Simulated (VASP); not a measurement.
**SnS: single point with PBE+D4**

**What was measured.**

From “Linear dichroism of the optical properties of SnS and SnSe van der Waals crystals”, 2024, arxiv:2409.17412, for a bulk crystal of SnS at 20 K: band gap 1.16 eV (indirect).

SnS:

```xyz
8
Lattice="11.1708 0.0000 0.0000 0.0000 4.0005 0.0000 0.0000 0.0000 4.2638" Properties=species:S:1:pos:R:3 pbc="T T T"
Sn    9.8454    3.0004    3.7845
Sn    6.9108    1.0001    1.6526
Sn    4.2600    3.0004    2.6112
Sn    1.3254    1.0001    0.4793
S     1.6451    3.0004    2.2381
S     3.9402    1.0001    0.1062
S     7.2305    3.0004    4.1576
S     9.5256    1.0001    2.0257
```

```json
{
  "Program": "VASP 6.6.1",
  "Task": "single point",
  "Functional": "PBE",
  "Dispersion": "D4",
  "Potentials or basis": "VASP PAW PBE potentials, release 64 (Sn_d, S)",
  "Cutoff": "500 eV",
  "k mesh": "3 × 7 × 6",
  "Occupations": "fermi-dirac, width 0.05 eV",
  "Spin": "no spin polarisation",
  "Dipole correction": "no",
  "Further INCAR settings": "ALGO = Normal; EDIFF = 1e-06; NBANDS = 50"
}
```

* Pressure: -0.1 GPa
* Largest force: 0.005 eV/Å
* Band gap on the k mesh: 0.86 eV, indirect (least direct gap 0.91 eV)
* Dispersion energy per atom: -0.379 eV

Forces in eV/Å, atoms in the order of the input:
```
Sn  -0.001  0.000  0.005
Sn   0.001  0.000  0.005
Sn  -0.001  0.000 -0.005
Sn   0.001  0.000 -0.005
S   -0.002  0.000  0.002
S    0.002  0.000  0.002
S   -0.002  0.000 -0.002
S    0.002  0.000 -0.002
```

Levels at points of the mesh, in eV from the valence-band top:
```csv
k point,band 36,band 37,band 38,band 39,band 40,band 41,band 42,band 43,band 44,band 45
"(0.00, 0.00, 0.00)",-2.13,-1.92,-1.25,-0.76,-0.61,0.86,3.10,3.13,3.16,3.49
"(0.00, 0.00, 0.50)",-1.77,-0.89,-0.89,-0.05,-0.05,1.50,1.50,1.94,1.94,2.00
```

Run time: 9 min on 1 thread of AMD EPYC 7R43 64-Core Processor (Zen 3) (shared host), peak memory 0.34 GiB.

Measured gap of SnS: 1.16 eV (indirect; 20 K; “Linear dichroism of the optical properties of SnS and SnSe van der Waals crystals”, 2024, arxiv:2409.17412). This calculation gives 0.86 eV (-0.30 eV). 2 values of this kind are on record (1.09 to 1.16 eV); this one was drawn at random. Spin-orbit coupling on Sn is left out. The value is that of PBE+D4 on a finite k mesh, which can miss the band edges, without temperature or zero-point motion. Semilocal functionals fall short of measured gaps as a rule.

Caveat: spin-orbit coupling is left out, which moves the levels of the heavy elements.
